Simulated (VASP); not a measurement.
Runs of VASP 6.6.1 on Re. The structure is that of space group P6_3/mmc (No. 194), or close to it. The cells are those of the table. 

| level | spin | fixed moment (μB) | cell | k mesh | cutoff (eV) | smearing | gap on the mesh (eV) | pressure (GPa) | moment (μB) | largest force (eV/Å) |
| --- | --- | --- | --- | --- | --- | --- | --- | --- | --- | --- |
| PBE+D4 | off | - | a = 2.765, b = 2.765, c = 4.474 Å, angles 90.0, 90.0, 120.0°, 2 atoms | 6 × 8 × 1 | 600 | gaussian 0.1 eV | none | (d) | - | 0.18 |
| r2SCAN | off | - | a = 2.765, b = 2.765, c = 4.474 Å, angles 90.0, 90.0, 120.0°, 2 atoms | 3 × 3 × 1, shifted | 660 | gaussian 0.1 eV | none | -0.8 | - | - |
| PBEsol | collinear, zero start | - | a = 2.765, b = 2.765, c = 4.474 Å, angles 90.0, 90.0, 120.0°, 2 atoms | 6 × 6 × 4 | 600 | fermi-dirac 0.15 eV | none | -5.9 | 0.00 | - |
| PBE | off | - | a = 2.765, b = 2.765, c = 4.474 Å, angles 90.0, 90.0, 120.0°, 2 atoms | 7 × 7 × 4 | 600 | gaussian 0.1 eV | none | (b) | - | - |
| PBE | off | - | a = 2.817, b = 2.788, c = 4.430 Å, angles 90.3, 91.0, 122.7°, 2 atoms | 3 × 3 × 2 | 600 | gaussian 0.1 eV | none | (c) | - | 0.61 |
| PBE | off | - | a = 2.765, b = 2.765, c = 4.474 Å, angles 90.0, 90.0, 120.0°, 2 atoms | 1 × 6 × 6, shifted | 600 | gaussian 0.1 eV | none | 9.8 | - | 1.56 |
| BLYP | off | - | a = 2.765, b = 2.765, c = 4.474 Å, angles 90.0, 90.0, 120.0°, 2 atoms | 3 × 3 × 2, shifted | 600 | gaussian 0.1 eV | none | 18.0 | - | - |
| PBE | off | - | a = 2.765, b = 2.765, c = 4.474 Å, angles 90.0, 90.0, 120.0°, 2 atoms | 3 × 10 × 1, shifted | 600 | gaussian 0.1 eV | none | 4.7 | - | 0.44 |
| revPBE | collinear | 5.0 | a = 2.765, b = 2.765, c = 4.474 Å, angles 90.0, 90.0, 120.0°, 2 atoms | 2 × 10 × 1, shifted | 600 | fermi-dirac 0.025852 eV | - | (a) | 5.00 | 0.56 |
| PBE+D3(BJ) | off | - | a = 2.765, b = 2.765, c = 4.474 Å, angles 90.0, 90.0, 120.0°, 2 atoms | 9 × 9 × 6 | 600 | gaussian 0.1 eV | none | -4.1 | - | - |
| revPBE+D3(BJ) | off | - | a = 2.765, b = 2.765, c = 4.474 Å, angles 90.0, 90.0, 120.0°, 2 atoms | 6 × 6 × 4 | 600 | gaussian 0.1 eV | none | -7.0 | - | - |

Alike in all rows: task single point; potentials or basis VASP PAW PBE potentials, release 64 (Re).

Estimate the missing entries.

(a) 62.6; (b) 2.9; (c) 18.4; (d) -2.6.

Caveats: some runs use coarse meshes; spin-orbit coupling is left out, which moves the levels of the heavy elements; the PAW data sets were made with another functional, which shifts forces and pressure a little (at least some runs); forces of over 1 eV/Å act on the atoms, so gaps and moduli don't describe the material at rest (at least some runs); the total moment is fixed, so each spin has its own Fermi level and the state may be an excited one (at least some runs); the cell stands under tension (at least some runs); the dispersion term is far too large for a dense solid, which distorts pressure and volume (at least some runs).

A k mesh can miss the band edges, and the runs leave out spin-orbit coupling on Re.

A gap of «none» marks levels without a gap at the run's occupations.

Run times: 11 timed runs behind this (inputs of 2 atoms) took 8.1 s to 3.2 min of wall time each (median 18 s), on one MPI rank of Intel Xeon Platinum 8259CL (Skylake/Cascade Lake). Among them: PBE single point (4 runs), 8.1 to 16 s each; revPBE+D3(BJ) single point, 13 s; revPBE single point, 21 s; PBE+D3(BJ) single point, 22 s; PBEsol single point, 32 s; r2SCAN single point, 3.2 min. Launch command: `mpirun -np 1 vasp_std > vasp.out`. This isn't a like-for-like benchmark. The hosts were shared with other jobs, which can slow a run.
